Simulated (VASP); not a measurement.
Set up this calculation in VASP 6.6.1, as the native input.

```
Task                   : single point
Functional             : PBEsol
Potentials or basis    : VASP PAW PBE potentials, release 64 (Fe, Al)
Cutoff                 : 520 eV
k mesh                 : 9 × 9 × 9
Occupations            : fermi-dirac, width 0.05 eV
Spin                   : collinear spin, ferromagnetic start
Starting moments       : [3.0, 0.0] μB
Dipole correction      : no
Further INCAR settings : ALGO = Normal; EDIFF = 1e-07; NBANDS = 16
```

The structure of AlFe lies in POSCAR:

```
AlFe
1.0
    2.8206902212      0.0000000000      0.0000000000
    0.0000000000      2.8206902212      0.0000000000
    0.0000000000      0.0000000000      2.8206902212
Fe Al
1 1
Direct
    0.5000000000      0.5000000000      0.5000000000
    0.0000000000      0.0000000000      0.0000000000
```

One way to write it, as run:

INCAR

```
PREC = Accurate
ENCUT = 520
EDIFF = 1E-7
ISMEAR = -1
SIGMA = 0.05
LREAL = F
LASPH = T
NELM = 150
ALGO = Normal
ISIF = 2
LWAVE = F
LCHARG = F
ISPIN = 2
MAGMOM = 3 0
LORBIT = 11
LMAXMIX = 4
GGA = PS
NBANDS = 16
```

KPOINTS

```
regular mesh
0
Gamma
  9 9 9
```

Potentials or basis: VASP PAW PBE potentials, release 64 (Fe, Al).

Run with:

```bash
$ cat potpaw_PBE.64/Fe/POTCAR potpaw_PBE.64/Al/POTCAR > POTCAR
$ mpirun -np 1 vasp_std > vasp.out
```

Results of the run:

```
Pressure                                              : 5.2 GPa
Net moment                                            : 0.57 μB per cell
Site moments                                          : Fe +0.60; Al -0.02 μB
Valence electrons inside the program's atomic spheres : Fe 7.55; Al 0.87
```

Caveat: the cell stands under pressure; the PAW data sets were made with another functional, which shifts forces and pressure a little.

Run time: 10 s on 1 thread of Intel(R) Xeon(R) 6975P-C (Granite Rapids) (shared host), peak memory 0.15 GiB.
